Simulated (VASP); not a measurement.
A run of VASP 6.6.1:

The input INCAR:

```
ALGO = Normal ; EDIFF = 1E-6
ENCUT = 520 ; GGA = PS
ISIF = 2 ; ISMEAR = 0
ISPIN = 2 ; LASPH = True
LCHARG = True ; LDAU = True
LDAUJ = 0 0 0 ; LDAUL = -1 -1 3
LDAUPRINT = 1 ; LDAUTYPE = 2
LDAUU = 0 0 1 ; LELF = True
LMAXMIX = 6 ; LORBIT = 11
LREAL = False ; LVHAR = True
LWAVE = False ; MAGMOM = 0 0 0 0 0 5
NBANDS = 40 ; NELM = 150
PREC = Accurate ; SIGMA = 0.05
```

KPOINTS

```
k-points
0
Gamma
  5 5 4
```

The input POSCAR:

```
SmPaO4
1.0
    3.8083687853      0.0000000000      0.0000000000
    0.0000000000      3.7700655061      0.0000000000
    0.0000000000      0.0000000000      5.4346101473
O Pa Sm
4 1 1
Direct
    0.5000000000      0.0000000000      0.7351601601
    0.0000000000      0.5000000000      0.2650661658
    0.5000000000      0.0000000000      0.2648398399
    0.0000000000      0.5000000000      0.7349338342
    0.5000000000      0.5000000000      0.5000000000
    0.0000000000      0.0000000000      0.0000000000
```

Potentials or basis: VASP PAW PBE potentials, release 64 (O, Pa, Sm).

Run with:

```bash
$ cat potpaw_PBE.64/O/POTCAR potpaw_PBE.64/Pa/POTCAR potpaw_PBE.64/Sm/POTCAR > POTCAR
$ mpirun -np 1 vasp_std > vasp.out
```

Hardware: 1 thread of Intel(R) Xeon(R) Platinum 8488C (Sapphire Rapids), on a shared host.

Question: Estimate the wall time of this run.

Answer: Wall time 15 min on 1 thread of Intel(R) Xeon(R) Platinum 8488C (Sapphire Rapids) (shared host), peak memory 0.32 GiB. Counts: scf iterations 84, k points 27.
